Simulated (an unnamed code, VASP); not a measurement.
# PtWSe4: VASP beside the unnamed code

```
CELL_PARAMETERS angstrom
2.90107 -5.02843 0.00000
2.90107 5.02843 0.00000
0.00000 0.00000 4.70197
ATOMIC_POSITIONS crystal
Pt 0.00000 0.00000 0.50000
W 0.50000 0.50000 0.00000
Se 0.17008 0.82992 0.00000
Se 0.82992 0.17008 0.00000
Se 0.00000 0.50000 0.50000
Se 0.50000 0.00000 0.50000
```

Change from the starting cell: species swapped into the CeGaCu4 type (Cmmm, No. 65).

Alike in both runs: task single point; functional PBE; k mesh 4 × 4 × 4; occupations gaussian, width 0.1 eV; collinear spin.

|  | VASP | unnamed code |
| --- | --- | --- |
| version | VASP 6.6.1 | unnamed code |
| potentials or method | VASP PAW PBE potentials, release 64 (Pt, W_sv, Se) | scalar-relativistic, plane waves, PAW |
| plane-wave cutoff (eV) | 520 | 420 |
| valence electrons in the cell | 48 | 96 |

```csv
,VASP,unnamed code,unnamed code less VASP
gap on the k mesh at the Fermi level (eV),none,none,-
pressure (GPa),-9.0,-5.8,+3.16
"traceless stress, the component that is largest in VASP (GPa)",6.40,5.76,-0.634
rms of the force components (eV/Å),0.292,0.299,+0.0072
net moment per atom (μB),0.00,0.54,+0.535
size of the moment on the site where the two differ most (μB),0.00,3.27,+3.273
```

The net moments are unlike, so the other rows may belong to different states. Site moments also hang on the region over which each program counts them. Atom by atom the forces differ by 0.007 eV/Å (rms over components). A gap of «none» marks a metal or a gap that the smearing closes. VASP's potentials hold 48 valence electrons a cell and the unnamed code's 96, so a difference there can come from the potentials and not from the codes.

Spin-orbit coupling is off throughout.

Run times:

- unnamed code: 66 s of wall time on 1 thread of an Intel Xeon at 2.5 GHz (Skylake/Cascade Lake), started by `dft run input.yaml --threads 1 --pin off --max-ram 2560MiB --backend cpu --events-out ev --progress --plain --runs-dir out`.

Each time is that of a single run on a shared host, so it is rough. A run may also have computed things that aren't shown. The unnamed code was a development build.
